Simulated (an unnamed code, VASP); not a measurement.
Two plane-wave programs on AgCl

File INCAR:

```
SYSTEM = AgCl
ALGO = Normal
EDIFF = 1E-6
ENCUT = 500
GGA = PE
GGA_COMPAT = .False.
ISIF = 2
ISMEAR = 0
LASPH = .True.
LCHARG = .False.
LREAL = .False.
LWAVE = .False.
NBANDS = 16
NELM = 120
PREC = Accurate
SIGMA = 0.1
```

The input KPOINTS:

```
k-points
0
Gamma
  1 1 1
  0 0 0
```

File POSCAR:

```
AgCl
1.0
    3.4339730000      0.0000000000      0.0000000000
    0.0000000000      3.4339730000      0.0000000000
    0.0000000000      0.0000000000      3.4339730000
Ag Cl
1 1
Direct
    0.0000000000      0.0000000000      0.0145603940
    0.5000000000      0.5000000000      0.5000000000
```

Input for the unnamed code:

```yaml
crystal:
  lattice:
    - [3.433973, 0.0, 0.0]
    - [0.0, 3.433973, 0.0]
    - [0.0, 0.0, 3.433973]
  atoms:
    - { symbol: Ag, position: [0.0, 0.0, 0.014560394] }
    - { symbol: Cl, position: [0.5, 0.5, 0.5] }
basis:
  ecutwfc: 420
kpoints:
  mp_grid: { grid: [1, 1, 1] }
hamiltonian:
  xc: pbe
  dispersion: none
scf:
  occupations: { method: gaussian, width: 0.1 }
  mixing: { beta: 0.085, globalisation: backtrack }
  max_iter: 54
output:
  forces: true
  stress: true
  eigenvalues: true
```

Alike in both runs: task single point; functional PBE; k mesh 1 × 1 × 1; occupations gaussian, width 0.1 eV; no spin polarisation.

|  | VASP | unnamed code |
| --- | --- | --- |
| version | VASP 6.6.1 | unnamed code |
| potentials or method | VASP PAW PBE potentials, release 64 (Ag, Cl) | scalar-relativistic, plane waves, PAW |
| plane-wave cutoff (eV) | 500 | 420 |
| valence electrons in the cell | 18 | 26 |

```tsv
	VASP	unnamed code	unnamed code less VASP
gap on the k mesh at the Fermi level (eV)	1.23	1.23	0.000
least direct gap on the mesh (eV)	1.23	1.23	0.000
pressure (GPa)	3.2	3.7	+0.52
traceless stress, the component that is largest in VASP (GPa)	-0.09	-0.09	-0.001
rms of the force components (eV/Å)	0.100	0.100	+0.0004
```

Atom by atom the forces differ by 0.000 eV/Å (rms over components). VASP's potentials hold 18 valence electrons a cell and the unnamed code's 26, so a difference there can come from the potentials and not from the codes.

The k mesh is coarse, so the values compare programs but aren't converged.

A gap of «none» marks a metal or a gap under the smearing width.

Time and hardware:

|  | unnamed code | VASP |
| --- | --- | --- |
| wall time | 1.8 s | not given |
| run on | 1 thread | 1 core |
| processor | not recorded | AMD EPYC 7R13 |
| launch command | `dft run input.yaml --threads 1 --pin off --max-ram 1331MiB --backend cpu --events-out ev --progress --plain --runs-dir out` | `mpirun -np 1 vasp_gam > vasp.out` |

Each run was timed once on a shared host, so it is rough. A run may also have computed things that aren't shown. The unnamed code was a development build. These times show the scale of the cost.
